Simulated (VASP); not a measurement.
A run of VASP 6.6.1:

Contents of INCAR:

```
SYSTEM = Cs4La3B
PREC = Accurate
ENCUT = 600
EDIFF = 1E-6
ISMEAR = 0
SIGMA = 0.2
LREAL = .False.
LASPH = .True.
NELM = 100
ALGO = Normal
ISIF = 3
LWAVE = .False.
LCHARG = .False.
GGA = PE
IBRION = 2
NSW = 36
EDIFFG = -0.08
```

File KPOINTS:

```
regular mesh
0
Gamma
  3 3 3
  0 0 0
```

POSCAR

```
Cs4La3B
1.0
   -4.4109647500      4.4109647500      4.4109647500
    4.4109647500     -4.4109647500      4.4109647500
    4.4109647500      4.4109647500     -4.4109647500
Cs La B
4 3 1
Direct
    0.5000000000      0.5000000000      0.5000000000
    0.0000000000      0.0000000000      0.5000000000
    0.0000000000      0.5000000000      0.0000000000
    0.5000000000      0.0000000000      0.0000000000
    0.0000000000      0.5000000000      0.5000000000
    0.5000000000      0.0000000000      0.5000000000
    0.5000000000      0.5000000000      0.0000000000
    0.0000000000      0.0000000000      0.0000000000
```

Potentials or basis: VASP PAW PBE potentials, release 64 (Cs_sv, La, B).

Launch:

```sh
$ cat potpaw_PBE.64/Cs_sv/POTCAR potpaw_PBE.64/La/POTCAR potpaw_PBE.64/B/POTCAR > POTCAR
$ mpirun -np 1 vasp_std > vasp.out
```

Hardware: 1 thread of Intel(R) Xeon(R) 6975P-C (Granite Rapids), with other jobs on the host.

Estimate the wall time of this run.

Run time: 14 min on 1 thread of Intel(R) Xeon(R) 6975P-C (Granite Rapids) (shared host), peak memory 0.63 GiB. Counts: scf iterations 50, k points 4, ion steps 3.
